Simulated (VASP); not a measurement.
Here is a VASP 6.6.1 calculation.

Contents of INCAR:

```
PREC = Accurate
ENCUT = 520
EDIFF = 1E-6
ISMEAR = -1
SIGMA = 0.112
LREAL = Auto
LASPH = T
NELM = 100
ALGO = Normal
ISIF = 2
LWAVE = F
LCHARG = F
GGA = PE
NBANDS = 82
```

KPOINTS

```
regular mesh
0
Gamma
  4 2 2
```

Contents of POSCAR:

```
SiO2
1.0
    4.1851894793      0.0000000000      0.0000000000
    0.0000000000      8.3703789585      0.0000000000
    0.0000000000      0.0000000000      5.3376791313
Si O
8 16
Direct
   -0.0151833030     -0.0046098271      0.0298367504
    0.4942727230      0.2548528580      0.2549512563
    0.0245166917      0.0119446205      0.5162815022
    0.5305559070      0.2512931625      0.7493496521
    0.0165416644      0.4984861523     -0.0038095209
    0.5075435677      0.7410714653      0.2314438485
   -0.0000747875      0.4939465728      0.4955949833
    0.4783405889      0.7495849389      0.7291774017
    0.3042476347      0.1610772949      0.0089535168
    0.2175387768      0.4068619852      0.2523165906
    0.7110956421      0.3547514413      0.0065639015
    0.8077784809      0.0961952863      0.2553707270
    0.3324356058      0.1595053231      0.5173795449
    0.1957079850      0.4029373122      0.7396422495
    0.7010884488      0.3408622255      0.5048711123
    0.8153941457      0.1076706329      0.7549867463
    0.3034667860      0.6475387825     -0.0106047963
    0.1580086166      0.8907589533      0.2593621621
    0.6849035185      0.8390169710     -0.0098301151
    0.8028984151      0.5924681576      0.2404089808
    0.3022278934      0.6516712119      0.4866939237
    0.1618827543      0.9053176729      0.7569332852
    0.6461559299      0.8491665712      0.4858411186
    0.7910731441      0.6002214505      0.7461505089
```

Potentials or basis: VASP PAW PBE potentials, release 64 (Si, O).

The run is started by

```console
$ cat potpaw_PBE.64/Si/POTCAR potpaw_PBE.64/O/POTCAR > POTCAR
$ mpirun -np 1 vasp_std > vasp.out
```

Question: Predict the pressure.

Answer: 15.0 GPa.

Question: Estimate the band gap on the k mesh.

Answer: 5.30 eV, direct.

Question: Estimate the largest force.

Answer: 4.054 eV/Å.

Forces in eV/Å, atoms in the order of the input:
```
Si   0.318 -0.154 -3.860
Si   1.216 -0.305 -1.047
Si  -1.522 -0.699 -1.113
Si  -1.388  0.713  3.196
Si  -1.339  0.682 -0.898
Si  -0.739  0.233  1.754
Si  -0.516  2.084  0.633
Si   0.884 -0.149  0.905
O    0.535 -0.789 -0.073
O   -1.172 -0.001 -0.129
O   -0.944 -1.478 -0.412
O   -0.617  1.394  1.391
O   -2.643 -2.311 -2.027
O    0.551 -0.158  1.013
O    1.623  2.023 -1.550
O    0.433 -1.342  0.848
O   -0.255  0.540 -0.099
O    1.306  0.828  0.019
O   -0.325  1.635  0.015
O    0.697 -0.270  0.787
O   -1.390 -1.386  0.090
O    1.706 -1.112  0.687
O    2.094  1.243  0.678
O    1.487 -1.221 -0.808
```

Caveat: the k points lie up to 0.59 Å⁻¹ apart; forces of over 1 eV/Å act on the atoms, so gaps and moduli don't describe the material at rest.

Run time: the PBE single point behind this (24 atoms in its input) took 2.3 min on one MPI rank of Intel Xeon Platinum 8488C (Sapphire Rapids). The host was shared, so the time is rough.
